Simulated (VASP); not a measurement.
# Sn3Se (I4/mmm) in VASP: notebook

The runs below take Sn3Se through single point, with PBE.

Program: VASP 6.6.1. These are calculated values, not measurements. Logs are shortened: lines on timing, memory, paths and dates and some standing lists are left out, and cuts for length are marked.

## (1) The cell of the first run

It takes space group I4/mmm (No. 139, tetragonal). Conventional cell: a = 5.272 Å, b = 5.272 Å, c = 7.829 Å, α = 90.00°, β = 90.00°, γ = 90.00°. Within 4.3 Å of Sn (site symmetry -4m2) lie 10 Sn at 3.28 to 3.91 Å and 4 Se at 3.28 Å. Within 4.3 Å of Sn (site symmetry 4/mmm) lie 8 Sn at 3.28 Å and 6 Se at 3.73 to 3.91 Å. Within 4.3 Å of Se (site symmetry 4/mmm) lie 14 Sn at 3.28 to 3.91 Å.

## (2) Single point, PBE (strain +0.0500 x Voigt [0, 0, 1, 0, 0, 0])

File INCAR:

```
SYSTEM = Sn3Se
ALGO = Normal ; EDIFF = 1E-7
ENCUT = 520 ; GGA = PE
ISIF = 2 ; ISMEAR = 0
LASPH = .True. ; LCHARG = .False.
LREAL = .False. ; LWAVE = .False.
NBANDS = 32 ; NELM = 100
PREC = Accurate ; SIGMA = 0.15
```

File KPOINTS:

```
k-points
0
Gamma
  12 12 12
  0 0 0
```

File POSCAR:

```
Sn3Se
1.0
    0.0000000000      3.7279542406      3.9143519526
    3.7279542406      0.0000000000      3.9143519526
    3.7279542406      3.7279542406      0.0000000000
Sn Se
3 1
Direct
    0.2500000000      0.2500000000      0.2500000000
    0.7500000000      0.7500000000      0.7500000000
    0.5000000000      0.5000000000      0.5000000000
    0.0000000000      0.0000000000      0.0000000000
```

Potentials or basis: VASP PAW PBE potentials, release 64 (Sn_d, Se).

Command:

```sh
$ cat potpaw_PBE.64/Sn_d/POTCAR potpaw_PBE.64/Se/POTCAR > POTCAR
$ mpirun -np 1 vasp_std > vasp.out
```

OUTCAR:

```text
SYSTEM = Sn3Se
   EDIFF = 1E-7
   ENCUT = 520
   GGA = PE
   ISIF = 2
   ISMEAR = 0
   LASPH = .True.
   LREAL = .False.
   NELM = 100
   PREC = Accurate

 ion  position               nearest neighbor table
   1  0.250  0.250  0.250-   3 3.28   3 3.28   3 3.28   3 3.28   2 3.73   2 3.73   2 3.73   2 3.73

   2  0.750  0.750  0.750-   3 3.28   3 3.28   3 3.28   3 3.28   1 3.73   1 3.73   1 3.73   1 3.73

   3  0.500  0.500  0.500-   1 3.28   1 3.28   1 3.28   2 3.28   2 3.28   2 3.28   1 3.28   2 3.28

   4  0.000  0.000  0.000-

  LATTYP: Found a body centered tetragonal cell.
 ALAT       =     5.2721234470
 C/A-ratio  =     1.4849242405

  Lattice vectors:

 A1 = (  -3.7279542406,   0.0000000000,   3.9143519526)
 A2 = (   3.7279542406,   0.0000000000,   3.9143519526)
 A3 = (   0.0000000000,   3.7279542406,  -3.9143519526)

Analysis of symmetry for initial positions (statically):
=====================================================================
 Subroutine PRICEL returns:
 Original cell was already a primitive cell.

 Routine SETGRP: Setting up the symmetry group for a
 body centered tetragonal supercell.

 Subroutine GETGRP returns: Found 16 space group operations
 (whereof 16 operations were pure point group operations)
 out of a pool of 16 trial point group operations.

The static configuration has the point symmetry D_4h.

Analysis of symmetry for dynamics (positions and initial velocities):
=====================================================================
 Subroutine PRICEL returns:
 Original cell was already a primitive cell.

 Routine SETGRP: Setting up the symmetry group for a
 body centered tetragonal supercell.

 Subroutine GETGRP returns: Found 16 space group operations
 (whereof 16 operations were pure point group operations)
 out of a pool of 16 trial point group operations.

The dynamic configuration has the point symmetry D_4h.

 Subroutine INISYM returns: Found 16 space group operations
 (whereof 16 operations are pure point group operations),
 and found     1 'primitive' translations

----------------------------------------------------------------------------------------

                                     Primitive cell

  volume of cell :     108.8005

  direct lattice vectors                    reciprocal lattice vectors
     0.000000000  3.727954241  3.914351953    -0.134121818  0.134121818  0.127735065
     3.727954241  0.000000000  3.914351953     0.134121818 -0.134121818  0.127735065
     3.727954241  3.727954241  0.000000000     0.134121818  0.134121818 -0.127735065

  length of vectors
     5.405533649  5.405533649  5.272123447     0.228677876  0.228677876  0.228677876

  position of ions in fractional coordinates (direct lattice)
     0.250000000  0.250000000  0.250000000
     0.750000000  0.750000000  0.750000000
     0.500000000  0.500000000  0.500000000
     0.000000000  0.000000000  0.000000000

  ion indices of the primitive-cell ions
   primitive index   ion index
                 1           1
                 2           2
                 3           3
                 4           4

----------------------------------------------------------------------------------------

 KPOINTS: k-points

Automatic generation of k-mesh.
 Grid dimensions read from file:
 generate k-points for:   12   12   12

 Generating k-lattice:

  Cartesian coordinates                     Fractional coordinates (reciprocal lattice)
    -0.011176818  0.011176818  0.010644589     0.083333333 -0.000000000  0.000000000
     0.011176818 -0.011176818  0.010644589    -0.000000000  0.083333333  0.000000000
     0.011176818  0.011176818 -0.010644589     0.000000000  0.000000000  0.083333333

  Length of vectors
     0.019056490  0.019056490  0.019056490

  Shift w.r.t. Gamma in fractional coordinates (k-lattice)
     0.000000000  0.000000000  0.000000000

 Subroutine IBZKPT returns following result:
 ===========================================

 Found    163 irreducible k-points:

 Following reciprocal coordinates:
            Coordinates               Weight
  0.000000  0.000000  0.000000      1.000000
  0.083333  0.000000  0.000000      8.000000
  0.166667  0.000000  0.000000      8.000000
  0.250000  0.000000  0.000000      8.000000
  0.333333  0.000000  0.000000      8.000000
  0.416667  0.000000  0.000000      8.000000
[... 16 lines left out ...]
  0.500000  0.166667  0.000000      8.000000
 -0.416667  0.166667  0.000000      8.000000
 [... further k-points ...]
   k-points           NKPTS =    163   k-points in BZ     NKDIM =    163   number of bands    NBANDS=     32
   number of dos      NEDOS =    301   number of ions     NIONS =      4
   total plane-waves  NPLWV =  64000
   dimension x,y,z NGX =    40 NGY =   40 NGZ =   40
   dimension x,y,z NGXF=    80 NGYF=   80 NGZF=   80
   ions per type =               3   1
   NGX,Y,Z   is equivalent  to a cutoff of  12.30, 12.30, 12.61 a.u.
   NGXF,Y,Z  is equivalent  to a cutoff of  24.60, 24.60, 25.23 a.u.
 SYSTEM =  Sn3Se
   PREC   = accura    normal or accurate (medium, high low for compatibility)
   ISTART =      0    job   : 0-new  1-cont  2-samecut
   ICHARG =      2    charge: 1-file 2-atom 10-const
   ISPIN  =      1    spin polarized calculation?
   LNONCOLLINEAR =      F non collinear calculations
   LSORBIT =      F    spin-orbit coupling
   LASPH  =      T    aspherical Exc in radial PAW
   ENCUT  =  520.0 eV  38.22 Ry    6.18 a.u.  10.05 10.05  9.80*2*pi/ulx,y,z
   NELM   =    100;   NELMIN=  2; NELMDL= -5     # of ELM steps
   EDIFF  = 0.1E-06   stopping-criterion for ELM
   LREAL  =      F    real-space projection
   EDIFFG = 0.1E-05   stopping-criterion for IOM
   NSW    =      0    number of steps for IOM
   IBRION =     -1    ionic relax: 0-MD 1-quasi-New 2-CG
   NFREE  =      0    steps in history (QN), initial steepest desc. (CG)
   ISIF   =      2    stress and relaxation
   ISYM   =      2    0-nonsym 1-usesym 2-fastsym
   POTIM  = 0.5000    time-step for ionic-motion
   TEBEG  =    0.0;   TEEND  =   0.0 temperature during run
   PSTRESS=    0.0 pullay stress
   NELECT =      48.0000    total number of electrons
   NUPDOWN=      -1.0000    fix difference up-down
   EMIN   =  10.00;   EMAX   =-10.00  energy-range for DOS
   EFERMI =   0.00;   METHOD = LEGACY
   ISMEAR =     0;   SIGMA  =   0.15  broadening in eV -4-tet -1-fermi 0-gaus
   EFERMI_NEDOS =   21; number of points for ismear=-14 and -15
   IALGO  =     38    algorithm
   IMIX   =      4    mixing-type and parameters
     AMIX     =   0.40;   BMIX     =  1.00
     AMIX_MAG =   1.60;   BMIX_MAG =  1.00
  volume/ion in A,a.u.               =      27.20       183.56
  Fermi-wavevector in a.u.,A,eV,Ry     =   1.246268  2.355106 21.132363  1.553185
  Thomas-Fermi vector in A             =   2.380453
   LORBIT       =      0    0 simple, 1 ext, 2 COOP (PROOUT), +10 PAW based schemes
   GGA     = PE    functional components
   LHFCALC =     F    Hartree Fock is set to
   AEXX    =    0.0000 exact exchange contribution
   IVDW    =     0    specifies the selected vdW correction
   LEPSILON=     F    determine dielectric tensor
   LRPA    =     F    only Hartree local field effects (RPA)
 non-spin polarized calculation
 Gauss-broadening in eV      SIGMA  =   0.15
  energy-cutoff  :      520.00
  volume of cell :      108.80
 maximum number of plane-waves:      2964
   NGX = 21   NGY = 21   NGZ = 19

 number of electron      48.0000000 magnetization

 Free energy of the ion-electron system (eV)
  ---------------------------------------------------
  ext. energy  EPLUGINS =         0.00000000
  ---------------------------------------------------
  free energy    TOTEN  =       -14.87544951 eV

  energy without entropy =      -14.84632484  energy(sigma->0) =      -14.86088718

 E-fermi :   6.7113     XC(G=0): -10.0840

 val. band max:        6.7097919104   @ k =  -0.0833   0.4167   0.3333
 cond. band min:       6.7141877238   @ k =   0.5000   0.0000   0.1667
 fundamental gap:      0.0043958134
 Fermi energy:         6.7113268027

 k-point     1 :       0.0000    0.0000    0.0000
  band No.  band energies     occupation
      1     -14.8890      2.00000
      2     -14.8801      2.00000
      3     -14.8576      2.00000
      4     -14.8550      2.00000
      5     -14.8550      2.00000
      6     -14.8491      2.00000
[... 24 lines left out ...]
     31      12.7791      0.00000
     32      13.0040      0.00000

 k-point     2 :       0.0833    0.0000    0.0000
  band No.  band energies     occupation
      1     -14.8872      2.00000
      2     -14.8786      2.00000
      3     -14.8605      2.00000
      4     -14.8569      2.00000
      5     -14.8569      2.00000
      6     -14.8476      2.00000
[... 24 lines left out ...]
     31      12.4719      0.00000
     32      12.8476      0.00000

 k-point     3 :       0.1667    0.0000    0.0000
  band No.  band energies     occupation
      1     -14.8821      2.00000
      2     -14.8744      2.00000
      3     -14.8648      2.00000
      4     -14.8605      2.00000
      5     -14.8589      2.00000
      6     -14.8453      2.00000
[... 24 lines left out ...]
     31      11.7278      0.00000
     32      12.6946      0.00000

 k-point     4 :       0.2500    0.0000    0.0000
  band No.  band energies     occupation
      1     -14.8741      2.00000
      2     -14.8682      2.00000
      3     -14.8657      2.00000
      4     -14.8642      2.00000
      5     -14.8613      2.00000
      6     -14.8432      2.00000
[... 654 lines left out ...]
     31      12.0299      0.00000
     32      13.3396      0.00000

 k-point    23 :       0.5000    0.1667    0.0000
  band No.  band energies     occupation
      1     -14.8729      2.00000
      2     -14.8656      2.00000
      3     -14.8594      2.00000
      4     -14.8577      2.00000
      5     -14.8491      2.00000
      6     -14.8406      2.00000
[... 24 lines left out ...]
     31      11.8448      0.00000
     32      14.4449      0.00000

 k-point    24 :      -0.4167    0.1667    0.0000
  band No.  band energies     occupation
      1     -14.8706      2.00000
      2     -14.8661      2.00000
      3     -14.8563      2.00000
      4     -14.8495      2.00000
      5     -14.8489      2.00000
      6     -14.8434      2.00000
[... 24 lines left out ...]
     31      11.9743      0.00000
     32      15.0769      0.00000

 [... further k-points ...]

------------------------ aborting loop because EDIFF is reached ----------------------------------------

  FORCE on cell =-STRESS in cart. coord.  units (eV):
  Direction    XX          YY          ZZ          XY          YZ          ZX
  --------------------------------------------------------------------------------------
  -------------------------------------------------------------------------------------
  Total       -1.4134081     -1.4134081     -1.3799457      0.0000000      0.0000000      0.0000000
  in kB      -20.8135969    -20.8135969    -20.3208361      0.0000000      0.0000000      0.0000000
  external PRESSURE =     -20.6493433 kB  Pullay stress =       0.0000000 kB

 VOLUME and BASIS-vectors are now :
 -----------------------------------------------------------------------------
  energy-cutoff  :      520.00
  volume of cell :      108.80
      direct lattice vectors                 reciprocal lattice vectors
     0.000000000  3.727954241  3.914351953    -0.134121818  0.134121818  0.127735065
     3.727954241  0.000000000  3.914351953     0.134121818 -0.134121818  0.127735065
     3.727954241  3.727954241  0.000000000     0.134121818  0.134121818 -0.127735065

 POSITION                                       TOTAL-FORCE (eV/Angst)
 -----------------------------------------------------------------------------------
      1.86398      1.86398      1.95718        -0.000000      0.000000     -0.000000
      5.59193      5.59193      5.87153        -0.000000      0.000000      0.000000
      3.72795      3.72795      3.91435         0.000000     -0.000000      0.000000
      0.00000      0.00000      0.00000         0.000000     -0.000000      0.000000
 -----------------------------------------------------------------------------------
    total drift:                               -0.000000     -0.000000      0.000000

  FREE ENERGIE OF THE ION-ELECTRON SYSTEM (eV)
  ---------------------------------------------------
  free  energy   TOTEN  =       -14.8754495120 eV

  energy  without entropy=      -14.8463248388  energy(sigma->0) =      -14.86088718
```

Wall time 20 min (1 thread of Intel Xeon 8259CL, shared host); peak memory 0.55 GiB.

What came out:

```yaml
Free_energy: -14.8754 eV
Pressure: -2.1 GPa
Band_gap_on_the_k_mesh: zero (bands 24 and 25 overlap by 1.95 eV)
```

Caveat: the cell differs from its parent crystal (strain +0.0500 x Voigt [0, 0, 1, 0, 0, 0]); spin-orbit coupling is left out, which moves the levels of the heavy elements.

## (3) Single point, PBE (strain +0.0750 x Voigt [0, 0, 1, 0, 0, 0])

File INCAR:

```
PREC = Accurate ; ENCUT = 520
EDIFF = 1E-6 ; ISMEAR = 0
SIGMA = 0.15 ; LREAL = F
LASPH = T ; NELM = 100
ALGO = Normal ; ISIF = 2
LWAVE = F ; LCHARG = F
GGA = PE ; NBANDS = 32
```

File KPOINTS:

```
regular mesh
0
Gamma
  12 12 12
```

POSCAR: that of step 2 with these lines changed.

```diff
@@ -2,4 +2,4 @@
 1.0
-    0.0000000000      3.7279542406      3.9143519526
-    3.7279542406      0.0000000000      3.9143519526
+    0.0000000000      3.7279542406      4.0075508086
+    3.7279542406      0.0000000000      4.0075508086
     3.7279542406      3.7279542406      0.0000000000
```

Potentials or basis: VASP PAW PBE potentials, release 64 (Sn_d, Se).

Command:

```sh
$ cat potpaw_PBE.64/Sn_d/POTCAR potpaw_PBE.64/Se/POTCAR > POTCAR
$ mpirun -np 1 vasp_std > vasp.out
```

Run time: 20 min. Hardware: 1 thread of Intel Xeon 8259CL, shared host; peak memory 0.56 GiB.

It converged, with:

```
Free energy            : -14.8361 eV
Pressure               : -2.9 GPa
Band gap on the k mesh : zero (bands 24 and 25 overlap by 1.96 eV)
```

Levels at points of the mesh, in eV from the Fermi level:
```tsv
k point	band 22	band 23	band 24	band 25	band 26	band 27
(0.00, 0.00, 0.00)	-2.66	-1.25	-1.25	-0.96	-0.86	-0.17
(0.50, 0.00, 0.00)	-2.08	-1.80	-0.95	0.23	1.77	2.21
(0.50, 0.50, 0.00)	-0.45	0.48	0.48	1.22	2.82	2.82
(0.50, 0.00, 0.50)	-0.53	-0.03	0.49	0.76	1.96	2.91
```

Caveat: the cell differs from its parent crystal (strain +0.0750 x Voigt [0, 0, 1, 0, 0, 0]); spin-orbit coupling is left out, which moves the levels of the heavy elements.

The gap in the log of VASP goes by the Fermi energy; the results here count the filled bands.